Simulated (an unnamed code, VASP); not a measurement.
**Two plane-wave programs on MoSeS**

File INCAR:

```
SYSTEM = MoSeS
PREC = Accurate
ENCUT = 400
EDIFF = 1E-6
ISMEAR = 0
SIGMA = 0.04
LREAL = .FALSE.
LASPH = .TRUE.
NELM = 120
ALGO = Normal
ISIF = 2
LWAVE = .FALSE.
LCHARG = .FALSE.
LDIPOL = .TRUE.
IDIPOL = 3
DIPOL = 0.5 0.5 0.625
NBANDS = 20
GGA_COMPAT = .FALSE.
NELMDL = -8
```

File KPOINTS:

```
regular mesh
0
G
  12 12 1
  0 0 0
```

POSCAR

```
MoSeS
1.0
    3.1535658050      0.0000000000      0.0000000000
   -1.5767829025      2.7310680997      0.0000000000
    0.0000000000      0.0000000000     24.3400000000
S Mo Se
1 1 1
Direct
    0.0000000000      0.0000000000      0.5593882577
    0.3333333333      0.6666666667      0.6222016668
    0.0000000000      0.0000000000      0.6921045012
```

Input for the unnamed code:

```yaml
crystal:
  lattice:
    - [3.153565805, 0.0, 0.0]
    - [-1.5767829025, 2.7310680997, 0.0]
    - [0.0, 0.0, 24.34]
  atoms:
    - { symbol: S, position: [0.0, 0.0, 0.5593882577] }
    - { symbol: Mo, position: [0.3333333333, 0.6666666667, 0.6222016668] }
    - { symbol: Se, position: [0.0, 0.0, 0.6921045012] }
basis:
  ecutwfc: 420
kpoints:
  mp_grid: { grid: [12, 12, 1] }
hamiltonian:
  xc: lda
  pseudopotentials: { kind: paw, paw: { folder: soft_1 } }
scf:
  occupations: { method: gaussian, width: 0.04 }
  n_extra_bands: 7
  max_iter: 160
output:
  forces: true
  eigenvalues: true
  write_density: true
  write_potential: true
  elf: true
  volumetric_format: npy
efield:
  axis: 3
  dipole_correction: true
```

Alike in both runs: task single point; functional LDA; k mesh 12 × 12 × 1; occupations gaussian, width 0.04 eV; no spin polarisation.

|  | VASP | unnamed code |
| --- | --- | --- |
| version | VASP 6.6.1 | unnamed code |
| potentials or method | VASP PAW LDA potentials, release 64 (S, Mo_sv, Se), cutoff 400 eV | scalar-relativistic, plane waves, PAW |
| valence electrons in the cell | 26 | 36 |

The unnamed code gave:

- gap on the k mesh at the Fermi level (eV): 1.71
- least direct gap on the mesh (eV): 1.86
- rms of the force components (eV/Å): 0.005

Task: Estimate VASP's values.

Result: gap on the k mesh at the Fermi level (eV): 1.71; least direct gap on the mesh (eV): 1.87; rms of the force components (eV/Å): 0.030.

LDA's correlation is that of Perdew and Zunger in VASP and of Perdew and Wang (1992) in the unnamed code. Atom by atom the forces differ by 0.035 eV/Å (rms over components). VASP's potentials hold 26 valence electrons a cell and the unnamed code's 36, so a difference there can come from the potentials and not from the codes. The unnamed code's warnings: xc potential rough in thin density.

Cost of the runs:

- unnamed code: 4.1 s of wall time on 2 threads of an Intel Xeon 6975P-C (Granite Rapids), started by `dft run input.yaml --threads 2 --pin off --max-ram 5120MiB --backend cpu --events-out ev --progress --plain --runs-dir out`.

Each time is that of a single run on a host shared with other jobs, which can slow it. A run may also have computed things that aren't shown. The unnamed code was a development build.
